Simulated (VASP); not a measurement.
# Li (a cell with a defect) in VASP: notebook, part 2 of 2

VASP 6.6.1.

### Step 4. Single point, PBE+D3(BJ)

Input file INCAR:

```
SYSTEM = Li
  PREC = Accurate
  ENCUT = 520
  EDIFF = 1E-6
  ISMEAR = 0
  SIGMA = 0.05
  LREAL = Auto
  LASPH = .True.
  NELM = 80
  ALGO = Normal
  ISIF = 2
  LWAVE = .False.
  LCHARG = .True.
  GGA = PE
  IVDW = 12
  LELF = .True.
  LVHAR = .True.
  NBANDS = 40
```

Input file KPOINTS:

```
Automatic mesh
0
Gamma
  3 3 3
  0 0 0
```

Input file POSCAR:

```
Li
1.0
    6.9800000000      0.0000000000      0.0000000000
    0.0000000000      6.9800000000      0.0000000000
    0.0000000000      0.0000000000      6.9800000000
Li
17
Direct
    0.0017491404     -0.0491525788     -0.0266404011
    0.4478667622     -0.0031312321      0.0234558739
   -0.0596935530      0.5128512894     -0.0581720630
   -0.0041633238     -0.0130265043      0.4857336676
    0.3718012894      0.3406965616      0.3840926934
    0.4858594556      0.4871785100     -0.0086176218
    0.4629848138     -0.0309796562      0.4747269341
    0.7323571633      0.2246435530      0.2336659026
   -0.0229734957      0.4841358166      0.4989691977
    0.2245730659      0.7053416905      0.2390199140
    0.2370744986      0.2377032951      0.7465924069
    0.5833042980      0.5563458453      0.5567610315
    0.7378467049      0.7405118911      0.2320223496
    0.7214287966      0.2187213467      0.7423500000
    0.2454067335      0.7159106017      0.7315598854
    0.7159710602      0.8118361032      0.7736272206
    0.1251604585      0.2459246418      0.1561789398
```

Potentials or basis: VASP PAW PBE potentials, release 64 (Li_sv).

Started as:

```console
$ cat potpaw_PBE.64/Li_sv/POTCAR > POTCAR
$ mpirun -np 1 vasp_std > vasp.out
```

OUTCAR:

```text
SYSTEM = Li
   PREC = Accurate
   ENCUT = 520
   EDIFF = 1E-6
   ISMEAR = 0
   LREAL = Auto
   LASPH = .True.
   NELM = 80
   ISIF = 2
   GGA = PE
   IVDW = 12
 IVDW          = 12

 ion  position               nearest neighbor table
   1  0.002  0.951  0.973-  17 2.57
   2  0.448  0.997  0.023-
   3  0.940  0.513  0.942-
   4  0.996  0.987  0.486-
   5  0.372  0.341  0.384-  12 2.43  17 2.44
   6  0.486  0.487  0.991-
   7  0.463  0.969  0.475-
   8  0.732  0.225  0.234-
   9  0.977  0.484  0.499-
  10  0.225  0.705  0.239-
  11  0.237  0.238  0.747-
  12  0.583  0.556  0.557-   5 2.43  16 2.52
  13  0.738  0.741  0.232-
  14  0.721  0.219  0.742-
  15  0.245  0.716  0.732-
  16  0.716  0.812  0.774-  12 2.52
  17  0.125  0.246  0.156-   5 2.44   1 2.57

  LATTYP: Found a simple cubic cell.
 ALAT       =     6.9800000000

  Lattice vectors:

 A1 = (   6.9800000000,   0.0000000000,   0.0000000000)
 A2 = (   0.0000000000,   6.9800000000,   0.0000000000)
 A3 = (   0.0000000000,   0.0000000000,   6.9800000000)

Analysis of symmetry for initial positions (statically):
=====================================================================
 Subroutine PRICEL returns:
 Original cell was already a primitive cell.

 Routine SETGRP: Setting up the symmetry group for a
 simple cubic supercell.

 Subroutine GETGRP returns: Found  1 space group operations
 (whereof  1 operations were pure point group operations)
 out of a pool of 48 trial point group operations.

The static configuration has the point symmetry C_1 .

Analysis of symmetry for dynamics (positions and initial velocities):
=====================================================================
 Subroutine PRICEL returns:
 Original cell was already a primitive cell.

 Routine SETGRP: Setting up the symmetry group for a
 simple cubic supercell.

 Subroutine GETGRP returns: Found  1 space group operations
 (whereof  1 operations were pure point group operations)
 out of a pool of 48 trial point group operations.

The dynamic configuration has the point symmetry C_1 .

 Subroutine INISYM returns: Found  1 space group operations
 (whereof  1 operations are pure point group operations),
 and found     1 'primitive' translations

----------------------------------------------------------------------------------------

                                     Primitive cell

  volume of cell :     340.0684

  direct lattice vectors                    reciprocal lattice vectors
     6.980000000  0.000000000  0.000000000     0.143266476  0.000000000  0.000000000
     0.000000000  6.980000000  0.000000000     0.000000000  0.143266476  0.000000000
     0.000000000  0.000000000  6.980000000     0.000000000  0.000000000  0.143266476

  length of vectors
     6.980000000  6.980000000  6.980000000     0.143266476  0.143266476  0.143266476

  position of ions in fractional coordinates (direct lattice)
     0.001749140  0.950847421  0.973359599
     0.447866762  0.996868768  0.023455874
     0.940306447  0.512851289  0.941827937
     0.995836676  0.986973496  0.485733668
     0.371801289  0.340696562  0.384092693
     0.485859456  0.487178510  0.991382378
[... 68 lines left out ...]
 -0.333333  0.000000  0.333333      2.000000
  0.000000 -0.333333  0.333333      2.000000
  0.333333  0.333333  0.333333      2.000000
 -0.333333  0.333333  0.333333      2.000000
 -0.333333 -0.333333  0.333333      2.000000
  0.333333 -0.333333  0.333333      2.000000
   k-points           NKPTS =     14   k-points in BZ     NKDIM =     14   number of bands    NBANDS=     40
   number of dos      NEDOS =    301   number of ions     NIONS =     17
   total plane-waves  NPLWV = 157464
   dimension x,y,z NGX =    54 NGY =   54 NGZ =   54
   dimension x,y,z NGXF=   108 NGYF=  108 NGZF=  108
   ions per type =              17
   NGX,Y,Z   is equivalent  to a cutoff of  12.86, 12.86, 12.86 a.u.
   NGXF,Y,Z  is equivalent  to a cutoff of  25.72, 25.72, 25.72 a.u.
 SYSTEM =  Li
   PREC   = accura    normal or accurate (medium, high low for compatibility)
   ISTART =      0    job   : 0-new  1-cont  2-samecut
   ICHARG =      2    charge: 1-file 2-atom 10-const
   ISPIN  =      1    spin polarized calculation?
   LNONCOLLINEAR =      F non collinear calculations
   LSORBIT =      F    spin-orbit coupling
   LASPH  =      T    aspherical Exc in radial PAW
   ENCUT  =  520.0 eV  38.22 Ry    6.18 a.u.  12.98 12.98 12.98*2*pi/ulx,y,z
   NELM   =     80;   NELMIN=  2; NELMDL= -5     # of ELM steps
   EDIFF  = 0.1E-05   stopping-criterion for ELM
   LREAL  =      T    real-space projection
   EDIFFG = 0.1E-04   stopping-criterion for IOM
   NSW    =      0    number of steps for IOM
   IBRION =     -1    ionic relax: 0-MD 1-quasi-New 2-CG
   NFREE  =      0    steps in history (QN), initial steepest desc. (CG)
   ISIF   =      2    stress and relaxation
   ISYM   =      2    0-nonsym 1-usesym 2-fastsym
   POTIM  = 0.5000    time-step for ionic-motion
   TEBEG  =    0.0;   TEEND  =   0.0 temperature during run
   PSTRESS=    0.0 pullay stress
   NELECT =      51.0000    total number of electrons
   NUPDOWN=      -1.0000    fix difference up-down
   EMIN   =  10.00;   EMAX   =-10.00  energy-range for DOS
   EFERMI =   0.00;   METHOD = LEGACY
   ISMEAR =     0;   SIGMA  =   0.05  broadening in eV -4-tet -1-fermi 0-gaus
   EFERMI_NEDOS =   21; number of points for ismear=-14 and -15
   IALGO  =     38    algorithm
   IMIX   =      4    mixing-type and parameters
     AMIX     =   0.40;   BMIX     =  1.00
     AMIX_MAG =   1.60;   BMIX_MAG =  1.00
  volume/ion in A,a.u.               =      20.00       134.99
  Fermi-wavevector in a.u.,A,eV,Ry     =   0.869780  1.643646 10.293044  0.756517
  Thomas-Fermi vector in A             =   1.988651
   LORBIT       =      0    0 simple, 1 ext, 2 COOP (PROOUT), +10 PAW based schemes
   GGA     = PE    functional components
   LHFCALC =     F    Hartree Fock is set to
   AEXX    =    0.0000 exact exchange contribution
   IVDW    =    12    specifies the selected vdW correction
   LEPSILON=     F    determine dielectric tensor
   LRPA    =     F    only Hartree local field effects (RPA)
 non-spin polarized calculation
 Gauss-broadening in eV      SIGMA  =   0.05
  energy-cutoff  :      520.00
  volume of cell :      340.07
 maximum number of plane-waves:      9180
 NGX is ok and might be reduce to    54

 number of electron      51.0000010 magnetization

 Free energy of the ion-electron system (eV)
  ---------------------------------------------------
  ext. energy  EPLUGINS =         0.00000000
  ---------------------------------------------------
  free energy    TOTEN  =       -31.76081084 eV

  energy without entropy =      -31.75251195  energy(sigma->0) =      -31.75666140

 E-fermi :   0.6110     XC(G=0):  -7.0715

 val. band max:        0.5478199057   @ k =   0.3333   0.0000   0.3333
 cond. band min:       0.6127450898   @ k =   0.0000  -0.3333   0.3333
 fundamental gap:      0.0649251841
 Fermi energy:         0.6109679764

 k-point     1 :       0.0000    0.0000    0.0000
  band No.  band energies     occupation
      1     -45.9949      2.00000
      2     -45.9654      2.00000
      3     -45.9465      2.00000
      4     -45.9354      2.00000
      5     -45.9155      2.00000
      6     -45.9039      2.00000
[... 549 lines left out ...]
     36       3.6380      0.00000
     37       3.9277      0.00000
 [bands above 37 left out]

------------------------ aborting loop because EDIFF is reached ----------------------------------------

 Edisp (eV)   -2.91872

 E8    (eV) :    -1.2176

  FORCE on cell =-STRESS in cart. coord.  units (eV):
  Direction    XX          YY          ZZ          XY          YZ          ZX
  --------------------------------------------------------------------------------------
  -------------------------------------------------------------------------------------
  Total      -2.17771    -2.31609    -2.94347     0.49086     0.29668     0.49061
  in kB     -10.25991   -10.91190   -13.86767     2.31263     1.39777     2.31144
  external pressure =      -11.68 kB  Pullay stress =        0.00 kB

 VOLUME and BASIS-vectors are now :
 -----------------------------------------------------------------------------
  energy-cutoff  :      520.00
  volume of cell :      340.07
      direct lattice vectors                 reciprocal lattice vectors
     6.980000000  0.000000000  0.000000000     0.143266476  0.000000000  0.000000000
     0.000000000  6.980000000  0.000000000     0.000000000  0.143266476  0.000000000
     0.000000000  0.000000000  6.980000000     0.000000000  0.000000000  0.143266476

 POSITION                                       TOTAL-FORCE (eV/Angst)
 -----------------------------------------------------------------------------------
      0.01221      6.63691      6.79405        -0.003814      0.000392     -0.004048
      3.12611      6.95814      0.16372         0.000117      0.001979      0.001066
      6.56334      3.57970      6.57396         0.000986     -0.010607      0.000056
      6.95094      6.88907      3.39042        -0.000707     -0.005789      0.000553
      2.59517      2.37806      2.68097         0.001367     -0.001543      0.011278
      3.39130      3.40051      6.91985        -0.003343     -0.004035      0.001568
[... 9 lines left out ...]
      4.99748      5.66662      5.39992         0.000264      0.003926      0.002402
      0.87362      1.71655      1.09013         0.007499      0.001202      0.000512
 -----------------------------------------------------------------------------------
    total drift:                               -0.006337     -0.010955      0.005796

  FREE ENERGIE OF THE ION-ELECTRON SYSTEM (eV)
  ---------------------------------------------------
  free  energy   TOTEN  =       -34.6795338963 eV

  energy  without entropy=      -34.6712350083  energy(sigma->0) =      -34.67538445
```

Run time: 14 min. Hardware: 1 thread of AMD EPYC, shared host; peak memory 0.37 GiB.

What came out:

```yaml
Free_energy: -34.6795 eV
Largest_force: 0.011 eV/Å
Band_gap_on_the_k_mesh: zero (an odd number of electrons rules out a gap without spin polarisation)
Dispersion_energy_per_atom: -0.172 eV
```

Forces in eV/Å, atoms in the order of the input:
```
Li  -0.004  0.000 -0.004
Li   0.000  0.002  0.001
Li   0.001 -0.011  0.000
Li  -0.001 -0.006  0.001
Li   0.001 -0.002  0.011
Li  -0.003 -0.004  0.002
Li  -0.005  0.009 -0.004
Li   0.001 -0.003  0.002
Li   0.000  0.001  0.003
Li  -0.004 -0.001 -0.004
Li   0.003  0.000 -0.002
Li   0.006  0.003 -0.005
Li   0.001  0.000 -0.001
Li   0.000  0.001 -0.006
Li  -0.003  0.004  0.003
Li   0.000  0.004  0.002
Li   0.007  0.001  0.001
```

Caveat: the cutoff is under 1.25 times the usual one of these potentials, so pressure, stress and relaxed cells hold a basis-set (Pulay) error.

### Step 5. Single point, PBE+D3(BJ)

Input file INCAR:

```
ALGO     = Normal         # electronic algorithm
EDIFF    = 1E-7           # SCF threshold, eV
ENCUT    = 520            # plane-wave cutoff, eV
GGA      = PE             # functional
ISIF     = 2              # what is computed and relaxed
ISMEAR   = 0              # smearing method
IVDW     = 12             # dispersion correction
LASPH    = True           # aspherical terms in the spheres
LCHARG   = True           # write CHGCAR
LELF     = True           # ELF
LREAL    = Auto         
LVHAR    = True         
LWAVE    = False          # write WAVECAR
NBANDS   = 40             # bands
NELM     = 80             # most SCF steps
PREC     = Accurate       # precision mode
SIGMA    = 0.05           # smearing width, eV
```

Input file KPOINTS:

```
k-points
0
Gamma
  3 3 3
```

Input file POSCAR:

```
Li
1.0
    6.9800000000      0.0000000000      0.0000000000
    0.0000000000      6.9800000000      0.0000000000
    0.0000000000      0.0000000000      6.9800000000
Li
17
Direct
    0.0014878223     -0.0688517192     -0.0557524355
    0.4533578797     -0.0036163324      0.0145121777
   -0.0296859599      0.5075763610     -0.0306531519
   -0.0171332378     -0.0084971347      0.5020405444
    0.3431256447      0.3567650430      0.3580813754
    0.4774904011      0.4953554441     -0.0055515759
    0.4752272206     -0.0062459885      0.4837895415
    0.7264305158      0.2356309456      0.2341766476
   -0.0245865330      0.4866118911      0.5032077364
    0.2266396848      0.7337361032      0.2526230659
    0.2423256447      0.2436669054      0.7456828080
    0.5804296562      0.5265891117      0.5489477077
    0.7384746418      0.7518462751      0.2359293696
    0.7339246418      0.2197419771      0.7693468481
    0.2558372493      0.7196558739      0.7149712034
    0.7087351003      0.7858262178      0.7685010029
    0.1128253582      0.1878594556      0.1638491404
```

Started as:

```console
$ cat potpaw_PBE.64/Li_sv/POTCAR > POTCAR
$ mpirun -np 1 vasp_std > vasp.out
```

Wall time 13 min (1 thread of AMD EPYC, shared host); peak memory 0.37 GiB.

Results (log left out):

```
Free energy                : -34.6757 eV
Largest force              : 0.020 eV/Å
Band gap on the k mesh     : zero (an odd number of electrons rules out a gap without spin polarisation)
Dispersion energy per atom : -0.172 eV
```

Forces in eV/Å, atoms in the order of the input:
```
Li  -0.007 -0.006 -0.011
Li  -0.006  0.007  0.009
Li  -0.003 -0.005 -0.002
Li  -0.002  0.000  0.003
Li  -0.003 -0.009 -0.005
Li   0.000  0.002  0.004
Li  -0.003  0.002  0.001
Li  -0.002  0.000 -0.001
Li   0.007  0.000  0.001
Li  -0.003  0.009 -0.002
Li   0.000  0.002 -0.004
Li   0.002  0.012 -0.001
Li   0.006  0.003  0.000
Li   0.003  0.005 -0.004
Li   0.004 -0.005 -0.003
Li  -0.001 -0.005  0.005
Li   0.009 -0.014  0.011
```

Levels at points of the mesh, in eV from the Fermi level:
| k point | band 22 | band 23 | band 24 | band 25 | band 26 | band 27 | band 28 | band 29 |
| --- | --- | --- | --- | --- | --- | --- | --- | --- |
| (0.00, 0.00, 0.00) | -1.18 | -1.17 | -1.15 | 0.03 | 0.07 | 0.35 | 0.36 | 0.38 |

Caveat: the cutoff is under 1.25 times the usual one of these potentials, so pressure, stress and relaxed cells hold a basis-set (Pulay) error.

### Step 6. Summary

```csv
cell,gap on the mesh (eV),largest force (eV/Å)
"as given, atomic positions A",none,0.02
"as given, atomic positions B",none,0.02
"as given, atomic positions C",none,0.01
"as given, atomic positions D",none,0.02
```

Alike in all rows: task single point; level PBE+D3(BJ); potentials or basis VASP PAW PBE potentials, release 64 (Li_sv); no spin polarisation; k mesh 3 × 3 × 3; cutoff (eV) 520; smearing gaussian 0.05 eV.

Caveats: the cutoff is under 1.25 times the usual one of these potentials, so pressure, stress and relaxed cells hold a basis-set (Pulay) error.

Absolute energies hang on the potentials; compare differences alone.

The gap in the log of VASP goes by the Fermi energy; the results here count the filled bands.